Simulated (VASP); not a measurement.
## SnSe: single point with PBE

The system is SnSe.

```
Sn Se
1.0
    -2.13744    2.13744    3.03033
     2.13744   -2.13744    3.03033
     2.13744    2.13744   -3.03033
Sn Se
1 1
Direct
  0.25785 0.25785 0.00000
  0.74215 0.74215 0.00000
```

The cell was generated, and may not be a known phase.

* Program: VASP 6.6.1
* Task: single point
* Functional: PBE
* Potentials or basis: VASP PAW PBE potentials, release 64 (Sn_d, Se)
* Cutoff: 520 eV
* k mesh: 6 × 6 × 6
* Occupations: gaussian, width 0.1 eV
* Spin: no spin polarisation

```yaml
Pressure: 0.0 GPa
Band_gap_on_the_k_mesh: 0.56 eV
```

Levels at points of the mesh, in eV from the valence-band top:
| k point | band 8 | band 9 | band 10 | band 11 | band 12 | band 13 |
| --- | --- | --- | --- | --- | --- | --- |
| (0.00, 0.00, 0.00) | -2.15 | -2.14 | -2.14 | 4.23 | 4.23 | 4.26 |
| (0.50, 0.00, 0.00) | -1.94 | -1.90 | 0.00 | 0.56 | 1.29 | 1.32 |
| (0.50, 0.50, 0.00) | -5.35 | -3.56 | -3.54 | 3.02 | 5.27 | 5.37 |
| (0.50, 0.50, 0.50) | -5.20 | -3.55 | -3.55 | 3.10 | 5.29 | 5.29 |

Run time: 44 s on 1 thread of Intel Xeon 8259CL (shared host), peak memory 0.19 GiB.

Caveat: semilocal functionals underestimate gaps, and a narrow one can read as zero; spin-orbit coupling is left out, which moves the levels of the heavy elements. A k mesh can miss the band edges.
